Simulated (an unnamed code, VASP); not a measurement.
# AlN: VASP beside the unnamed code

File POSCAR:

```
AlN
1.0
    0.0000000000      2.0345180000      2.0345180000
    2.0345180000      0.0000000000      2.0345180000
    2.0345180000      2.0345180000      0.0000000000
Al N
1 1
Direct
    0.5000000000      0.5000000000      0.5000000000
    0.0000000000      0.0000000000      0.0000000000
```

File INCAR.step1:

```
SYSTEM = AlN
  PREC = Accurate
  ENCUT = 640
  EDIFF = 1E-5
  ISMEAR = -1
  SIGMA = 0.05
  LREAL = .FALSE.
  LASPH = .TRUE.
  NELM = 120
  ALGO = Normal
  ISIF = 2
  LWAVE = .TRUE.
  LCHARG = .FALSE.
  NBANDS = 11
  GGA = PE
  GGA_COMPAT = .FALSE.
  KPAR = 8
```

The input INCAR.step2:

```
SYSTEM = AlN
  PREC = Accurate
  ENCUT = 640
  EDIFF = 1E-6
  ISMEAR = -1
  SIGMA = 0.05
  LREAL = .FALSE.
  LASPH = .TRUE.
  NELM = 120
  ALGO = Normal
  ISIF = 2
  LWAVE = .FALSE.
  LCHARG = .FALSE.
  GGA = PE
  LHFCALC = .TRUE.
  AEXX = 0.15
  HFSCREEN = 0.2
  PRECFOCK = Normal
  NBANDS = 11
  ISTART = 1
  GGA_COMPAT = .FALSE.
  KPAR = 8
```

Contents of KPOINTS:

```
Automatic mesh
0
G
  6 6 6
  0 0 0
```

input.yaml

```yaml
crystal:
  lattice:
    - [0.0, 2.034518, 2.034518]
    - [2.034518, 0.0, 2.034518]
    - [2.034518, 2.034518, 0.0]
  atoms:
    - { symbol: Al, position: [0.5, 0.5, 0.5] }
    - { symbol: "N", position: [0.0, 0.0, 0.0] }
hamiltonian:
  xc: { exchange: pbe, correlation: pbe, exx: { coeff: 0.15, omega: 0.2 } }
  pseudopotentials: { kind: paw }
kpoints:
  mp_grid: { grid: [6, 6, 6] }
scf:
  occupations: { method: fermi_dirac, width: 0.05 }
output:
  forces: true
  stress: true
  eigenvalues: true
```

Alike in both runs: task single point; functional PBE-based screened hybrid with a share of 0.15 of exact exchange and HFSCREEN = 0.2; k mesh 6 × 6 × 6; occupations fermi-dirac, width 0.05 eV; no spin polarisation.

|  | VASP | unnamed code |
| --- | --- | --- |
| version | VASP 6.6.1 | unnamed code |
| potentials or method | VASP PAW PBE potentials, release 64 (Al, N) | unnamed-code PAW |
| plane-wave cutoff (eV) | 640 | 420 |
| valence electrons in the cell | 8 | 8 |

```tsv
	VASP	unnamed code	unnamed code less VASP
gap on the k mesh at the Fermi level (eV)	5.24	5.28	+0.041
least direct gap on the mesh (eV)	6.31	6.31	-0.005
pressure (GPa)	-4.7	-4.5	+0.16
```

VASP's potentials were made for PBE, not for PBE-based screened hybrid. The functional is the same, so the differences come from potentials, cutoffs and numerics.

The k mesh is coarse, so the values compare programs but aren't converged.

Time and hardware:

|  | VASP | unnamed code |
| --- | --- | --- |
| wall time | not given | 3.2 s |
| run on | 8 cores (one MPI rank each) | 2 threads |
| processor | Intel Xeon 6975P-C (Granite Rapids) | Arm Neoverse V2 |
| launch command | `mpirun -np 8 vasp_std > vasp.out` | `dft run input.yaml --threads 2 --pin off --max-ram 5632MiB --backend cpu --events-out ev --progress --plain --runs-dir out` |

Each run was timed once on a shared host, so it is rough. A time includes anything else that the run computed. The unnamed code was a development build. These times show the scale of the cost.
